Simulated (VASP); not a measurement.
# Mn (P6_3/mmc) in VASP: a series of runs

Runs on Mn. Level: PBEsol. Tasks: single point.

Program: VASP 6.6.1. These are calculated values, not measurements. Logs are shortened: lines on timing, memory, paths and dates and some standing lists are left out, and cuts for length are marked.

### 1 The cell of the first run

It takes space group P6_3/mmc (No. 194, hexagonal). Conventional cell: a = 3.663 Å, b = 3.663 Å, c = 4.267 Å, α = 90.00°, β = 90.00°, γ = 120.00°. Within 2.8 Å of Mn (site symmetry -6m2) lie 5 Mn at 2.11 to 2.13 Å. Within 2.8 Å of Mn (site symmetry -6m2) lie 3 Mn at 2.11 Å.

This isn't the form of Mn at room conditions, which is a 58-atom cubic cell.

### 2 Single point, PBEsol

INCAR reads:

```
ALGO = Fast ; EDIFF = 1E-6
ENCUT = 520 ; GGA = PS
ISIF = 2 ; ISMEAR = 0
LASPH = True ; LCHARG = False
LREAL = False ; LWAVE = False
NBANDS = 34 ; NELM = 80
PREC = Accurate ; SIGMA = 0.1
```

KPOINTS reads:

```
k-points
0
Gamma
  15 15 12
```

POSCAR reads:

```
Mn
1.0
    3.6627655907      0.0000000000      0.0000000000
   -1.8313827954      3.1720480496      0.0000000000
    0.0000000000      0.0000000000      4.2667030535
Mn
4
Direct
    0.0000000000      0.0000000000      0.2500000000
    0.0000000000      0.0000000000      0.7500000000
    0.3333333333      0.6666666667      0.7500000000
    0.6666666667      0.3333333333      0.2500000000
```

Potentials or basis: VASP PAW PBE potentials, release 64 (Mn_pv).

Command:

```bash
$ cat potpaw_PBE.64/Mn_pv/POTCAR > POTCAR
$ mpirun -np 1 vasp_std > vasp.out
```

OUTCAR:

```text
EDIFF = 1E-6
   ENCUT = 520
   GGA = PS
   ISIF = 2
   ISMEAR = 0
   LASPH = True
   LREAL = False
   NELM = 80
   PREC = Accurate

 ion  position               nearest neighbor table
   1  0.000  0.000  0.250-   4 2.11   4 2.11   4 2.11   2 2.13   2 2.13   3 3.00   3 3.00   3 3.00
                             3 3.00   3 3.00   3 3.00
   2  0.000  0.000  0.750-   3 2.11   3 2.11   3 2.11   1 2.13   1 2.13   4 3.00   4 3.00   4 3.00
                             4 3.00   4 3.00   4 3.00
   3  0.333  0.667  0.750-   2 2.11   2 2.11   2 2.11   4 3.00   4 3.00   4 3.00   4 3.00   1 3.00
                             1 3.00   1 3.00   1 3.00   1 3.00   1 3.00   4 3.00   4 3.00
   4  0.667  0.333  0.250-   1 2.11   1 2.11   1 2.11   3 3.00   3 3.00   3 3.00   3 3.00   2 3.00
                             2 3.00   2 3.00   2 3.00   2 3.00   2 3.00   3 3.00   3 3.00

  LATTYP: Found a hexagonal cell.
 ALAT       =     3.6627655907
 C/A-ratio  =     1.1648856439

  Lattice vectors:

 A1 = (   3.6627655907,   0.0000000000,   0.0000000000)
 A2 = (  -1.8313827954,   3.1720480496,   0.0000000000)
 A3 = (   0.0000000000,   0.0000000000,   4.2667030535)

Analysis of symmetry for initial positions (statically):
=====================================================================
 Subroutine PRICEL returns:
 Original cell was already a primitive cell.

 Routine SETGRP: Setting up the symmetry group for a
 hexagonal supercell.

 Subroutine GETGRP returns: Found 24 space group operations
 (whereof 12 operations were pure point group operations)
 out of a pool of 24 trial point group operations.

The static configuration has the point symmetry D_3d.
 The point group associated with its full space group is D_6h.

Analysis of symmetry for dynamics (positions and initial velocities):
=====================================================================
 Subroutine PRICEL returns:
 Original cell was already a primitive cell.

 Routine SETGRP: Setting up the symmetry group for a
 hexagonal supercell.

 Subroutine GETGRP returns: Found 24 space group operations
 (whereof 12 operations were pure point group operations)
 out of a pool of 24 trial point group operations.

The dynamic configuration has the point symmetry D_3d.
 The point group associated with its full space group is D_6h.

 Subroutine INISYM returns: Found 24 space group operations
 (whereof 12 operations are pure point group operations),
 and found     1 'primitive' translations

----------------------------------------------------------------------------------------

                                     Primitive cell

  volume of cell :      49.5726

  direct lattice vectors                    reciprocal lattice vectors
     3.662765591  0.000000000  0.000000000     0.273017744  0.157626868  0.000000000
    -1.831382795  3.172048050  0.000000000     0.000000000  0.315253737  0.000000000
     0.000000000  0.000000000  4.266703053     0.000000000  0.000000000  0.234373001

  length of vectors
     3.662765591  3.662765591  4.266703053     0.315253737  0.315253737  0.234373001

  position of ions in fractional coordinates (direct lattice)
     0.000000000  0.000000000  0.250000000
     0.000000000  0.000000000  0.750000000
     0.333333333  0.666666667  0.750000000
     0.666666667  0.333333333  0.250000000

  ion indices of the primitive-cell ions
   primitive index   ion index
                 1           1
                 2           2
                 3           3
                 4           4

----------------------------------------------------------------------------------------

 KPOINTS: k-points

Automatic generation of k-mesh.
 Grid dimensions read from file:
 generate k-points for:   15   15   12

 Generating k-lattice:

  Cartesian coordinates                     Fractional coordinates (reciprocal lattice)
     0.018201183  0.010508458  0.000000000     0.066666667 -0.000000000  0.000000000
     0.000000000  0.021016916  0.000000000     0.000000000  0.066666667  0.000000000
     0.000000000  0.000000000  0.019531083     0.000000000  0.000000000  0.083333333

  Length of vectors
     0.021016916  0.021016916  0.019531083

  Shift w.r.t. Gamma in fractional coordinates (k-lattice)
     0.000000000  0.000000000  0.000000000

 Subroutine IBZKPT returns following result:
 ===========================================

 Found    189 irreducible k-points:

 Following reciprocal coordinates:
            Coordinates               Weight
  0.000000  0.000000  0.000000      1.000000
  0.066667  0.000000  0.000000      6.000000
  0.133333 -0.000000  0.000000      6.000000
  0.200000 -0.000000  0.000000      6.000000
  0.266667 -0.000000  0.000000      6.000000
  0.333333  0.000000  0.000000      6.000000
[... 16 lines left out ...]
  0.333333  0.200000  0.000000     12.000000
  0.400000  0.200000  0.000000      6.000000
 [... further k-points ...]
   k-points           NKPTS =    189   k-points in BZ     NKDIM =    189   number of bands    NBANDS=     34
   number of dos      NEDOS =    301   number of ions     NIONS =      4
   total plane-waves  NPLWV =  25088
   dimension x,y,z NGX =    28 NGY =   28 NGZ =   32
   dimension x,y,z NGXF=    56 NGYF=   56 NGZF=   64
   ions per type =               4
   NGX,Y,Z   is equivalent  to a cutoff of  12.71, 12.71, 12.47 a.u.
   NGXF,Y,Z  is equivalent  to a cutoff of  25.42, 25.42, 24.94 a.u.
 SYSTEM =  unknown system
   PREC   = accura    normal or accurate (medium, high low for compatibility)
   ISTART =      0    job   : 0-new  1-cont  2-samecut
   ICHARG =      2    charge: 1-file 2-atom 10-const
   ISPIN  =      1    spin polarized calculation?
   LNONCOLLINEAR =      F non collinear calculations
   LSORBIT =      F    spin-orbit coupling
   LASPH  =      T    aspherical Exc in radial PAW
   ENCUT  =  520.0 eV  38.22 Ry    6.18 a.u.   6.81  6.81  7.93*2*pi/ulx,y,z
   NELM   =     80;   NELMIN=  2; NELMDL= -5     # of ELM steps
   EDIFF  = 0.1E-05   stopping-criterion for ELM
   LREAL  =      F    real-space projection
   EDIFFG = 0.1E-04   stopping-criterion for IOM
   NSW    =      0    number of steps for IOM
   IBRION =     -1    ionic relax: 0-MD 1-quasi-New 2-CG
   NFREE  =      0    steps in history (QN), initial steepest desc. (CG)
   ISIF   =      2    stress and relaxation
   ISYM   =      2    0-nonsym 1-usesym 2-fastsym
   POTIM  = 0.5000    time-step for ionic-motion
   TEBEG  =    0.0;   TEEND  =   0.0 temperature during run
   PSTRESS=    0.0 pullay stress
   NELECT =      52.0000    total number of electrons
   NUPDOWN=      -1.0000    fix difference up-down
   EMIN   =  10.00;   EMAX   =-10.00  energy-range for DOS
   EFERMI =   0.00;   METHOD = LEGACY
   ISMEAR =     0;   SIGMA  =   0.10  broadening in eV -4-tet -1-fermi 0-gaus
   EFERMI_NEDOS =   21; number of points for ismear=-14 and -15
   IALGO  =     68    algorithm
   IMIX   =      4    mixing-type and parameters
     AMIX     =   0.40;   BMIX     =  1.00
     AMIX_MAG =   1.60;   BMIX_MAG =  1.00
  volume/ion in A,a.u.               =      12.39        83.63
  Fermi-wavevector in a.u.,A,eV,Ry     =   1.663395  3.143362 37.645748  2.766884
  Thomas-Fermi vector in A             =   2.750120
   LORBIT       =      0    0 simple, 1 ext, 2 COOP (PROOUT), +10 PAW based schemes
   GGA     = PS    functional components
   LHFCALC =     F    Hartree Fock is set to
   AEXX    =    0.0000 exact exchange contribution
   IVDW    =     0    specifies the selected vdW correction
   LEPSILON=     F    determine dielectric tensor
   LRPA    =     F    only Hartree local field effects (RPA)
 non-spin polarized calculation
 RMM-DIIS sequential band-by-band and
 Gauss-broadening in eV      SIGMA  =   0.10
  energy-cutoff  :      520.00
  volume of cell :       49.57
 maximum number of plane-waves:      1356
 NGX is ok and might be reduce to    28
   NGX = 13   NGY = 13   NGZ = 15

 number of electron      52.0000032 magnetization

 Free energy of the ion-electron system (eV)
  ---------------------------------------------------
  ext. energy  EPLUGINS =         0.00000000
  ---------------------------------------------------
  free energy    TOTEN  =       -35.29586412 eV

  energy without entropy =      -35.27059364  energy(sigma->0) =      -35.28322888

 E-fermi :   8.7942     XC(G=0): -13.1186

 val. band max:        8.7919972959   @ k =   0.0000   0.0000   0.0000
 cond. band min:       8.7973391423   @ k =   0.1333   0.0667   0.4167
 fundamental gap:      0.0053418465
 Fermi energy:         8.7941719507

 k-point     1 :       0.0000    0.0000    0.0000
  band No.  band energies     occupation
      1     -40.3114      2.00000
      2     -39.8431      2.00000
      3     -39.8431      2.00000
      4     -39.7220      2.00000
      5     -39.7220      2.00000
      6     -39.1529      2.00000
[... 26 lines left out ...]
     33       9.9994      0.00000
     34      10.8687      0.00000

 k-point     2 :       0.0667    0.0000    0.0000
  band No.  band energies     occupation
      1     -40.3102      2.00000
      2     -39.8486      2.00000
      3     -39.8361      2.00000
      4     -39.7250      2.00000
      5     -39.7127      2.00000
      6     -39.1533      2.00000
[... 26 lines left out ...]
     33      10.1062      0.00000
     34      10.8828      0.00000

 k-point     3 :       0.1333   -0.0000    0.0000
  band No.  band energies     occupation
      1     -40.3070      2.00000
      2     -39.8634      2.00000
      3     -39.8152      2.00000
      4     -39.7338      2.00000
      5     -39.6860      2.00000
      6     -39.1546      2.00000
[... 26 lines left out ...]
     33      10.7718      0.00000
     34      10.9227      0.00000
[... 704 lines left out ...]
 k-point    23 :       0.3333    0.2000    0.0000
  band No.  band energies     occupation
      1     -40.2834      2.00000
      2     -39.9470      2.00000
      3     -39.8811      2.00000
      4     -39.4712      2.00000
      5     -39.4116      2.00000
      6     -39.1556      2.00000
[... 26 lines left out ...]
     33      10.9075      0.00000
     34      11.3402      0.00000

 k-point    24 :       0.4000    0.2000    0.0000
  band No.  band energies     occupation
      1     -40.2825      2.00000
      2     -39.9506      2.00000
      3     -39.8857      2.00000
      4     -39.4411      2.00000
      5     -39.3944      2.00000
      6     -39.1552      2.00000
[... 26 lines left out ...]
     33      10.6428      0.00000
     34      11.3059      0.00000

 [... further k-points ...]

------------------------ aborting loop because EDIFF is reached ----------------------------------------

  FORCE on cell =-STRESS in cart. coord.  units (eV):
  Direction    XX          YY          ZZ          XY          YZ          ZX
  --------------------------------------------------------------------------------------
  -------------------------------------------------------------------------------------
  Total        0.2677779      0.2677779      0.1661164     -0.0000000     -0.0000000     -0.0000000
  in kB        8.6545407      8.6545407      5.3688549     -0.0000000     -0.0000000     -0.0000000
  external PRESSURE =       7.5593121 kB  Pullay stress =       0.0000000 kB

 VOLUME and BASIS-vectors are now :
 -----------------------------------------------------------------------------
  energy-cutoff  :      520.00
  volume of cell :       49.57
      direct lattice vectors                 reciprocal lattice vectors
     3.662765591  0.000000000  0.000000000     0.273017744  0.157626868  0.000000000
    -1.831382795  3.172048050  0.000000000     0.000000000  0.315253737  0.000000000
     0.000000000  0.000000000  4.266703053     0.000000000  0.000000000  0.234373001

 POSITION                                       TOTAL-FORCE (eV/Angst)
 -----------------------------------------------------------------------------------
      0.00000      0.00000      1.06668         0.000000      0.000000      0.000000
      0.00000      0.00000      3.20003        -0.000000      0.000000      0.000000
     -0.00000      2.11470      3.20003        -0.000000     -0.000000     -0.000000
      1.83138      1.05735      1.06668        -0.000000      0.000000      0.000000
 -----------------------------------------------------------------------------------
    total drift:                                0.000000     -0.000000      0.000000

  FREE ENERGIE OF THE ION-ELECTRON SYSTEM (eV)
  ---------------------------------------------------
  free  energy   TOTEN  =       -35.2958641212 eV

  energy  without entropy=      -35.2705936355  energy(sigma->0) =      -35.28322888
```

Wall time 7.6 min (1 thread of Intel Xeon 8259CL, shared host); peak memory 0.33 GiB.

What came out:

```yaml
Free_energy: -35.2959 eV
Pressure: 0.8 GPa
Band_gap_on_the_k_mesh: zero (bands 26 and 27 overlap by 1.09 eV)
```

Stress tensor (GPa, compression positive):
```
0.87 0.00 0.00
0.00 0.87 0.00
0.00 0.00 0.54
```

Levels at points of the mesh, in eV from the Fermi level:
| k point | band 24 | band 25 | band 26 | band 27 | band 28 | band 29 |
| --- | --- | --- | --- | --- | --- | --- |
| (0.00, 0.00, 0.00) | -0.95 | -0.95 | -0.69 | -0.69 | -0.14 | 0.00 |
| (0.00, 0.00, 0.50) | -1.52 | -0.59 | -0.59 | -0.59 | -0.59 | 0.35 |

Caveat: the PAW data sets were made with another functional, which shifts forces and pressure a little; the run has no spin polarisation. Spin polarisation is off, so any magnetic state and its effect on volume and gap are missing.

### 3 Single point, PBEsol, collinear spin, ferromagnetic start

This run uses another cell than the first one, of 13.25 Å³/atom.

INCAR reads:

```
  PREC = Accurate
  ENCUT = 520
  EDIFF = 1E-6
  ISMEAR = 0
  SIGMA = 0.1
  LREAL = False
  LASPH = True
  NELM = 150
  ALGO = Fast
  ISIF = 2
  LWAVE = False
  LCHARG = False
  ISPIN = 2
  MAGMOM = 4 4 4 4
  LORBIT = 11
  LMAXMIX = 4
  GGA = PS
  NBANDS = 38
```

KPOINTS reads:

```
regular mesh
0
Gamma
  6 6 4
```

POSCAR reads:

```
Mn
1.0
    3.3348014867      0.0000000000      0.0000000000
   -1.6674007433      2.8880228040      0.0000000000
    0.0000000000      0.0000000000      5.5024224530
Mn
4
Direct
    0.3333333333      0.6666666667      0.4375000000
    0.6666666667      0.3333333333      0.9375000000
    0.6666666667      0.3333333333      0.5625000000
    0.3333333333      0.6666666667      0.0625000000
```

Potentials or basis: VASP PAW PBE potentials, release 64 (Mn_pv).

Command:

```bash
$ cat potpaw_PBE.64/Mn_pv/POTCAR > POTCAR
$ mpirun -np 1 vasp_std > vasp.out
```

It took 93 s on 1 thread of AMD EPYC 7R13 (Zen 3), shared host; peak memory 0.2 GiB.

The run converged. Its results:

```yaml
Free_energy: -32.7717 eV
Pressure: 18.8 GPa
Largest_force: 0.230 eV/Å
Band_gap_on_the_k_mesh: zero (filled and empty bands overlap)
Net_moment: 0.00 μB per cell
Valence_electrons_inside_the_program's_atomic_spheres: Mn 12.30
```

Forces on the atoms (eV/Å):
```
Mn   0.000  0.000 -0.230
Mn   0.000  0.000 -0.230
Mn   0.000  0.000  0.230
Mn   0.000  0.000  0.230
```

Stress tensor (GPa, compression positive):
```
19.65  0.00  0.00
 0.00 19.65  0.00
 0.00  0.00 17.17
```

Levels at points of the mesh, in eV from the Fermi level:
Spin up:
```
           k point  band 22  band 23  band 24  band 25  band 26  band 27  band 28  band 29  band 30  band 31
(0.00, 0.00, 0.00)    -1.88    -1.57    -1.57    -0.54     0.15     0.15     0.46     1.01     1.01     2.32
(0.50, 0.00, 0.00)    -1.10    -1.02    -0.73    -0.20    -0.17     0.05     1.07     1.17     1.86     2.59
(0.00, 0.00, 0.50)    -2.14    -1.77    -1.77    -0.71    -0.71     0.74     0.74     0.74     0.74     2.46
(0.50, 0.00, 0.50)    -1.57    -1.57    -1.57    -0.53    -0.53     0.79     0.79     1.98     1.98     2.25
```
Spin down:
```
           k point  band 23  band 24  band 25  band 26  band 27  band 28  band 29  band 30
(0.00, 0.00, 0.00)    -1.57    -1.57    -0.54     0.15     0.15     0.46     1.01     1.01
(0.50, 0.00, 0.00)    -1.02    -0.73    -0.20    -0.17     0.05     1.07     1.17     1.86
(0.00, 0.00, 0.50)    -1.77    -1.77    -0.71    -0.71     0.74     0.74     0.74     0.74
(0.50, 0.00, 0.50)    -1.57    -1.57    -0.53    -0.53     0.79     0.79     1.98     1.98
```

Caveat: the k points lie up to 0.36 Å⁻¹ apart; atoms lie so close that the PAW spheres overlap strongly, which falsifies energies and pressures; the moments typed at the start vanished in this run; the PAW data sets were made with another functional, which shifts forces and pressure a little.

The gap in the log of VASP goes by the Fermi energy; the results here count the filled bands.